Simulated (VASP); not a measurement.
# CoSi: relaxation of cell and atoms with PBEsol

The system is CoSi.

```
Co Si
1.0
     4.43800    0.00000    0.00000
     0.00000    4.43800    0.00000
     0.00000    0.00000    4.43800
Co Si
4 4
Direct
  0.14000 0.14000 0.14000
  0.36000 0.86000 0.64000
  0.64000 0.36000 0.86000
  0.86000 0.64000 0.36000
  0.84300 0.84300 0.84300
  0.65700 0.15700 0.34300
  0.34300 0.65700 0.15700
  0.15700 0.34300 0.65700
```

| Property | Result |
| --- | --- |
| Program | VASP 6.6.1 |
| Task | relaxation of cell and atoms |
| Functional | PBEsol |
| Potentials or basis | VASP PAW PBE potentials, release 64 (Co, Si) |
| Cutoff | 600 eV |
| k mesh | 10 × 10 × 10 |
| Occupations | gaussian, width 0.02 eV |
| Spin | no spin polarisation |
| Dipole correction | no |
| Further INCAR settings | ALGO = Normal; EDIFF = 1e-07; IBRION = 2; EDIFFG = -0.002; NSW = 80; ISIF = 3 |

```yaml
Relaxed_volume: 10.55 Å³/atom
Relaxed_cell: a = 4.386 Å, b = 4.386 Å, c = 4.386 Å, α = 90.00°, β = 90.00°, γ = 90.00°
Space_group_after_relaxing_to_0.1_Å: P2_13 (No. 198)
Energy_gained_by_relaxing: 11.6 meV/atom
Ionic_steps: 11
Pressure_after_relaxing: 0.0 GPa
Band_gap_on_the_k_mesh: zero (bands 26 and 27 overlap by 0.23 eV)
```

Step by step:
```
step  energy change (eV)  largest force (eV/Å)  pressure (GPa)  volume (Å³)
   1              0.0000                0.2440           -7.06        87.41
   2              0.0239                0.4055           10.31        81.46
   3             -0.0676                0.3229            0.34        84.58
   4             -0.0828                0.2028            0.25        84.49
   5             -0.0924                0.0498            0.23        84.33
   6             -0.0925                0.0493            0.22        84.33
   7             -0.0926                0.0053           -0.41        84.54
   8             -0.0927                0.0212           -0.17        84.46
   9             -0.0928                0.0061            0.07        84.37
  10             -0.0928                0.0013            0.04        84.39
  11             -0.0928                0.0019            0.01        84.40
```

Final structure:
```cif
data_structure
_symmetry_space_group_name_H-M 'P 1'
_symmetry_Int_Tables_number 1
_cell_length_a 4.3864
_cell_length_b 4.3864
_cell_length_c 4.3864
_cell_angle_alpha 90.000
_cell_angle_beta 90.000
_cell_angle_gamma 90.000
_cell_volume 84.40
loop_
_atom_site_label
_atom_site_type_symbol
_atom_site_fract_x
_atom_site_fract_y
_atom_site_fract_z
_atom_site_occupancy
Co1 Co 0.14575 0.14575 0.14575 1
Co2 Co 0.35425 0.85425 0.64575 1
Co3 Co 0.64575 0.35425 0.85425 1
Co4 Co 0.85425 0.64575 0.35425 1
Si1 Si 0.84331 0.84331 0.84331 1
Si2 Si 0.65669 0.15669 0.34331 1
Si3 Si 0.34331 0.65669 0.15669 1
Si4 Si 0.15669 0.34331 0.65669 1
```

Levels at points of the mesh, in eV from the Fermi level:
```tsv
k point	band 22	band 23	band 24	band 25	band 26	band 27	band 28	band 29	band 30	band 31
(0.00, 0.00, 0.00)	-0.93	-0.79	-0.79	0.01	0.01	0.01	2.67	2.67	2.67	3.03
(0.50, 0.00, 0.00)	-1.07	-0.66	-0.66	-0.49	-0.49	1.06	1.06	1.62	1.62	4.41
(0.50, 0.50, 0.00)	-1.53	-1.02	-1.02	-0.02	-0.02	0.64	0.64	2.15	2.15	2.64
(0.50, 0.50, 0.50)	-1.26	-1.26	-1.26	-0.21	-0.21	-0.21	-0.21	5.64	5.64	5.64
```

It took 41 min on 1 thread of Oxide Virtual Turin-like Processor, with other jobs on the host, peak memory 0.32 GiB.

Caveat: the PAW data sets were made with another functional, which shifts forces and pressure a little. Spin polarisation is off, so any magnetic state and its effect on volume and gap are missing.
